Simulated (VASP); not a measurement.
# Al2O3 (R-3c) in VASP: single point with LDA

Aim: the single point of Al2O3 with LDA.

All numbers are computed with VASP 6.6.1; they aren't measurements. Logs are shortened: lines on timing, memory, paths and dates and some standing lists are left out, and cuts for length are marked.

**What was measured.**

“Multi-petahertz electron interference in Cr:Al2O3 solid-state material”, 2018, pmc:5906618 quotes, for a bulk crystal of Al2O3: band gap 8.7 eV (optical).

The runs below are set against these values where they give the same quantity.

### 1 The cell of the first run

The structure is trigonal, space group R-3c (No. 167). Conventional cell: a = 4.729 Å, b = 4.729 Å, c = 12.890 Å, α = 90.00°, β = 90.00°, γ = 120.00°. Within 2.4 Å of Al (site symmetry 3) lie 6 O at 1.84 to 1.95 Å. O (site symmetry 2) has 4 Al at 1.84 to 1.95 Å within 2.4 Å.

### 2 Single point, LDA

Input file INCAR:

```
SYSTEM = Al2O3
PREC = Accurate
ENCUT = 600
EDIFF = 1E-6
ISMEAR = 0
SIGMA = 0.02
LREAL = .False.
LASPH = .True.
NELM = 120
ALGO = Normal
ISIF = 2
LWAVE = .False.
LCHARG = .True.
GGA = CA
LELF = .True.
LVHAR = .True.
NBANDS = 35
GGA_COMPAT = .False.
```

Input file KPOINTS:

```
Automatic mesh
0
Gamma
  6 6 6
  0 0 0
```

Input file POSCAR:

```
Al2O3
1.0
    2.3643538321      1.3650603214      4.2965513472
   -2.3643538321      1.3650603214      4.2965513472
    0.0000000000     -2.7301206429      4.2965513472
Al O
4 6
Direct
    0.3519823809      0.3519823809      0.3519823809
    0.1480176191      0.1480176191      0.1480176191
    0.6480176191      0.6480176191      0.6480176191
    0.8519823809      0.8519823809      0.8519823809
    0.5558334230      0.9441665770      0.2500000000
    0.2500000000      0.5558334230      0.9441665770
    0.9441665770      0.2500000000      0.5558334230
    0.4441665770      0.0558334230      0.7500000000
    0.7500000000      0.4441665770      0.0558334230
    0.0558334230      0.7500000000      0.4441665770
```

Potentials or basis: VASP PAW LDA potentials, release 64 (Al, O).

On the command line:

```
$ cat potpaw_LDA.64/Al/POTCAR potpaw_LDA.64/O/POTCAR > POTCAR
$ mpirun -np 1 vasp_std > vasp.out
```

OUTCAR:

```text
SYSTEM = Al2O3
   PREC = Accurate
   ENCUT = 600
   EDIFF = 1E-6
   ISMEAR = 0
   LREAL = .False.
   LASPH = .True.
   NELM = 120
   ISIF = 2
   GGA = CA

 ion  position               nearest neighbor table
   1  0.352  0.352  0.352-  10 1.84   9 1.84   8 1.84   7 1.95   5 1.95   6 1.95   2 2.63   3 2.77
                             3 2.77   3 2.77   2 3.20   2 3.20   2 3.20
   2  0.148  0.148  0.148-   9 1.84  10 1.84   8 1.84   6 1.95   5 1.95   7 1.95   1 2.63   4 2.77
                             4 2.77   4 2.77   1 3.20   1 3.20   1 3.20
   3  0.648  0.648  0.648-   7 1.84   6 1.84   5 1.84  10 1.95   8 1.95   9 1.95   4 2.63   1 2.77
                             1 2.77   1 2.77   4 3.20   4 3.20   4 3.20
   4  0.852  0.852  0.852-   6 1.84   7 1.84   5 1.84   9 1.95   8 1.95  10 1.95   3 2.63   2 2.77
                             2 2.77   2 2.77   3 3.20   3 3.20   3 3.20
   5  0.556  0.944  0.250-   3 1.84   4 1.84   1 1.95   2 1.95
   6  0.250  0.556  0.944-   4 1.84   3 1.84   2 1.95   1 1.95
   7  0.944  0.250  0.556-   3 1.84   4 1.84   1 1.95   2 1.95
   8  0.444  0.056  0.750-   1 1.84   2 1.84   3 1.95   4 1.95
   9  0.750  0.444  0.056-   2 1.84   1 1.84   4 1.95   3 1.95
  10  0.056  0.750  0.444-   1 1.84   2 1.84   3 1.95   4 1.95

  LATTYP: Found a trigonal (rhomboedric) cell.
 ALAT       =     5.0905709114
 COS(alpha) =     0.5685584639

  Lattice vectors:

 A1 = (   2.3643538321,   1.3650603214,   4.2965513472)
 A2 = (  -2.3643538321,   1.3650603214,   4.2965513472)
 A3 = (   0.0000000000,  -2.7301206429,   4.2965513472)

Analysis of symmetry for initial positions (statically):
=====================================================================
 Subroutine PRICEL returns:
 Original cell was already a primitive cell.

 Routine SETGRP: Setting up the symmetry group for a
 trigonal (rhombohedral) supercell.

 Subroutine GETGRP returns: Found 12 space group operations
 (whereof  6 operations were pure point group operations)
 out of a pool of 12 trial point group operations.

The static configuration has the point symmetry S_6 .
 The point group associated with its full space group is D_3d.

Analysis of symmetry for dynamics (positions and initial velocities):
=====================================================================
 Subroutine PRICEL returns:
 Original cell was already a primitive cell.

 Routine SETGRP: Setting up the symmetry group for a
 trigonal (rhombohedral) supercell.

 Subroutine GETGRP returns: Found 12 space group operations
 (whereof  6 operations were pure point group operations)
 out of a pool of 12 trial point group operations.

[... 129 lines left out ...]
   NUPDOWN=      -1.0000    fix difference up-down
   EMIN   =  10.00;   EMAX   =-10.00  energy-range for DOS
   EFERMI =   0.00;   METHOD = LEGACY
   ISMEAR =     0;   SIGMA  =   0.02  broadening in eV -4-tet -1-fermi 0-gaus
   EFERMI_NEDOS =   21; number of points for ismear=-14 and -15
   IALGO  =     38    algorithm
   IMIX   =      4    mixing-type and parameters
     AMIX     =   0.40;   BMIX     =  1.00
     AMIX_MAG =   1.60;   BMIX_MAG =  1.00
  volume/ion in A,a.u.               =       8.32        56.15
  Fermi-wavevector in a.u.,A,eV,Ry     =   1.362835  2.575385 25.270375  1.857320
  Thomas-Fermi vector in A             =   2.489291
   LORBIT       =      0    0 simple, 1 ext, 2 COOP (PROOUT), +10 PAW based schemes
   GGA     = CA    functional components
   LHFCALC =     F    Hartree Fock is set to
   AEXX    =    0.0000 exact exchange contribution
   IVDW    =     0    specifies the selected vdW correction
   LEPSILON=     F    determine dielectric tensor
   LRPA    =     F    only Hartree local field effects (RPA)
 non-spin polarized calculation
 Gauss-broadening in eV      SIGMA  =   0.02
  energy-cutoff  :      600.00
  volume of cell :       83.20
 maximum number of plane-waves:      2799
 NGX is ok and might be reduce to    42

 number of electron      48.0000003 magnetization

 Free energy of the ion-electron system (eV)
  ---------------------------------------------------
  ext. energy  EPLUGINS =         0.00000000
  ---------------------------------------------------
  free energy    TOTEN  =       -83.12601052 eV

  energy without entropy =      -83.12601052  energy(sigma->0) =      -83.12601052

 E-fermi :   6.1530     XC(G=0): -12.2703

 val. band max:        6.0683971917   @ k =   0.0000   0.0000   0.0000
 cond. band min:      12.5150928466   @ k =   0.0000   0.0000   0.0000
 fundamental gap:      6.4466956549
 Fermi energy:         6.1529524183

 k-point     1 :       0.0000    0.0000    0.0000
  band No.  band energies     occupation
      1     -13.1221      2.00000
      2     -10.6027      2.00000
      3     -10.2964      2.00000
      4     -10.2964      2.00000
      5      -9.9537      2.00000
      6      -9.9537      2.00000
[... 901 lines left out ...]
     34      19.3882      0.00000
     35      19.5868      0.00000

 [... further k-points ...]

------------------------ aborting loop because EDIFF is reached ----------------------------------------

  FORCE on cell =-STRESS in cart. coord.  units (eV):
  Direction    XX          YY          ZZ          XY          YZ          ZX
  --------------------------------------------------------------------------------------
  -------------------------------------------------------------------------------------
  Total        0.3019309      0.3019309      0.2139345      0.0000000     -0.0000000      0.0000000
  in kB        5.8141003      5.8141003      4.1196074      0.0000000     -0.0000000      0.0000000
  external PRESSURE =       5.2492693 kB  Pullay stress =       0.0000000 kB

 VOLUME and BASIS-vectors are now :
 -----------------------------------------------------------------------------
  energy-cutoff  :      600.00
  volume of cell :       83.20
      direct lattice vectors                 reciprocal lattice vectors
     2.364353832  1.365060321  4.296551347     0.211474270  0.122094727  0.077581601
    -2.364353832  1.365060321  4.296551347    -0.211474270  0.122094727  0.077581601
     0.000000000 -2.730120643  4.296551347     0.000000000 -0.244189453  0.077581601

 POSITION                                       TOTAL-FORCE (eV/Angst)
 -----------------------------------------------------------------------------------
      0.00000     -0.00000      4.53693        -0.000000      0.000000     -0.001601
      0.00000     -0.00000      1.90790        -0.000000     -0.000000      0.001601
      0.00000     -0.00000      8.35272        -0.000000     -0.000000      0.001601
      0.00000     -0.00000     10.98176        -0.000000      0.000000     -0.001601
     -0.91816      1.36506      7.51896        -0.005823      0.000000     -0.000000
     -0.72310     -1.47768      7.51896         0.002912     -0.005043     -0.000000
      1.64126      0.11262      7.51896         0.002912      0.005043     -0.000000
      0.91816     -1.36506      5.37069         0.005823      0.000000     -0.000000
      0.72310      1.47768      5.37069        -0.002912      0.005043     -0.000000
     -1.64126     -0.11262      5.37069        -0.002912     -0.005043     -0.000000
 -----------------------------------------------------------------------------------
    total drift:                                0.000000     -0.000000      0.000000

  FREE ENERGIE OF THE ION-ELECTRON SYSTEM (eV)
  ---------------------------------------------------
  free  energy   TOTEN  =       -83.1260105186 eV

  energy  without entropy=      -83.1260105186  energy(sigma->0) =      -83.12601052
```

stdout:

```text
POSCAR found type information on POSCAR AlO
 POSCAR found :  2 types and      10 ions
 scaLAPACK will be used
 LDA part: xc-table for (Slater(with rela. corr.)+CA(PZ))
 , standard interpolation
 POSCAR, INCAR and KPOINTS ok, starting setup
 FFT: planning ... GRIDC
 FFT: planning ... GRID_SOFT
 FFT: planning ... GRID
 WAVECAR not read
 entering main loop
```

It took 2.5 min on 1 thread of Intel Xeon 8481C, shared host; peak memory 0.25 GiB.

Results:

```
Free energy            : -83.1260 eV
Pressure               : 0.5 GPa
Largest force          : 0.006 eV/Å
Band gap on the k mesh : 6.45 eV
```

Forces in eV/Å, atoms in the order of the input:
```
Al   0.000  0.000 -0.002
Al   0.000  0.000  0.002
Al   0.000  0.000  0.002
Al   0.000  0.000 -0.002
O   -0.006  0.000  0.000
O    0.003 -0.005  0.000
O    0.003  0.005  0.000
O    0.006  0.000  0.000
O   -0.003  0.005  0.000
O   -0.003 -0.005  0.000
```

Stress tensor (GPa, compression positive):
```
0.58 0.00 0.00
0.00 0.58 0.00
0.00 0.00 0.41
```

Levels at points of the mesh, in eV from the valence-band top:
```tsv
k point	band 20	band 21	band 22	band 23	band 24	band 25	band 26	band 27	band 28	band 29
(0.00, 0.00, 0.00)	-0.52	-0.52	-0.04	-0.04	0.00	6.45	9.10	10.80	11.55	11.55
(0.50, 0.00, 0.00)	-1.35	-0.95	-0.95	-0.29	-0.29	9.48	9.48	9.76	9.76	11.63
(0.50, 0.50, 0.00)	-1.34	-1.06	-0.95	-0.78	-0.26	9.46	9.86	9.98	10.48	11.10
(0.50, 0.50, 0.50)	-2.09	-0.39	-0.39	-0.39	-0.39	8.77	8.77	11.02	11.02	12.56
```

### 3 Comparison with measurements

Step 2. Measured gap of Al2O3: 8.7 eV (optical; quoted in “Multi-petahertz electron interference in Cr:Al2O3 solid-state material”, 2018, pmc:5906618). This calculation gives 6.45 eV (-2.25 eV). The value is that of LDA on a finite k mesh, which can miss the band edges, without temperature or zero-point motion. Semilocal functionals fall short of measured gaps as a rule.
